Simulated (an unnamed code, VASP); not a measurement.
**Ge3N4: VASP beside the unnamed code**

```
Ge N
1.0
     8.20481    0.00000    0.00000
    -4.10240    7.10557    0.00000
     0.00000    0.00000    3.05559
Ge N
6 8
Cartesian
  5.8177 1.6527 2.2917
  1.4775 5.8646 0.7639
  0.2377 2.8937 0.7639
  3.8647 4.2119 2.2917
  2.6249 1.2410 2.2917
  -1.7153 5.4528 0.7639
  4.1024 2.3685 2.2917
  0.0000 4.7370 0.7639
  1.5019 6.9002 2.2917
  2.9800 4.7508 0.7639
  6.7268 2.1494 0.7639
  -2.6243 4.9562 2.2917
  2.6005 0.2053 0.7639
  1.1224 2.3547 2.2917
```

Change from the starting cell: epitaxial_xy strain +2.0%.

Alike in both runs: task single point; functional PBE; k mesh 6 × 6 × 8; occupations fermi-dirac, width 0.02 eV; no spin polarisation.

|  | VASP | unnamed code |
| --- | --- | --- |
| version | VASP 6.6.1 | unnamed code |
| potentials or method | VASP PAW PBE potentials, release 64 (Ge_d, N) | plane waves, PAW |
| plane-wave cutoff (eV) | 600 | 420 |
| valence electrons in the cell | 124 | 124 |

|  | VASP | unnamed code | unnamed code less VASP |
| --- | --- | --- | --- |
| gap on the k mesh at the Fermi level (eV) | 1.72 | 1.71 | -0.011 |
| pressure (GPa) | 0.0 | 0.7 | +0.63 |
| traceless stress, the component that is largest in VASP (GPa) | 5.61 | 5.64 | +0.032 |
| rms of the force components (eV/Å) | 0.024 | 0.027 | +0.0026 |

Atom by atom the forces differ by 0.004 eV/Å (rms over components).

Run times:

|  | VASP | unnamed code |
| --- | --- | --- |
| wall time | not given | 8 s |
| run on | 1 core | 2 threads |
| processor | virtual AMD Turin | AMD EPYC 7R13 (Zen 3) |
| GPUs | none | 1 NVIDIA H100 GPU |
| launch command | `mpirun -np 1 vasp_std > vasp.out` | not recorded |

Each time is that of a single run on a host shared with other jobs, which can slow it. A time includes anything else that the run computed. The unnamed code was a development build. These times show the scale of the cost.
